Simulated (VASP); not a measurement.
Write the native input for VASP 6.6.1 that does the following.

* Task: single point
* Functional: revPBE
* Dispersion: D3(BJ)
* Potentials or basis: VASP PAW PBE potentials, release 64 (As)
* Cutoff: 400 eV
* k mesh: 6 × 6 × 1
* Occupations: gaussian, width 0.04 eV
* Spin: no spin polarisation
* Dipole correction: yes
* Further INCAR settings: ALGO = Normal; EDIFF = 1e-06; NBANDS = 24; NELMDL = -8

The structure of As lies in POSCAR:

```
As
1.0
   -0.0000000286      6.1748587849      0.0000000000
   -5.3475845582     -3.0874294172      0.0000000000
    0.0000000000      0.0000000000     23.3768068543
As
6
Direct
    0.3333333333      0.1666666667      0.6194939953
    0.0000000000      0.5000000000      0.6206864721
    0.6666666667      0.8333333333      0.6276765418
    0.0151405184      0.8356724285      0.6843391032
    0.6643275715      0.1794680899      0.6843391032
    0.3205319101      0.4848594816      0.6843391032
```

The input as run:

INCAR

```
PREC = Accurate
ENCUT = 400
EDIFF = 1E-6
ISMEAR = 0
SIGMA = 0.04
LREAL = F
LASPH = T
NELM = 120
ALGO = Normal
ISIF = 2
LWAVE = F
LCHARG = F
LDIPOL = T
IDIPOL = 3
DIPOL = 0.5 0.5 0.653
GGA = RE
IVDW = 12
NBANDS = 24
GGA_COMPAT = F
NELMDL = -8
```

KPOINTS

```
regular mesh
0
Gamma
  6 6 1
```

Potentials or basis: VASP PAW PBE potentials, release 64 (As).

The run is started by

```bash
$ cat potpaw_PBE.64/As/POTCAR > POTCAR
$ mpirun -np 1 vasp_std > vasp.out
```

It gave:

- Largest force: 0.557 eV/Å
- Band gap on the k mesh: 1.36 eV
- Dispersion energy per atom: -0.432 eV

Caveat: the PAW data sets were made with another functional, which shifts forces and pressure a little.

Wall time 4.3 min on 1 thread of Intel Xeon 8481C, on a shared host, peak memory 0.57 GiB.
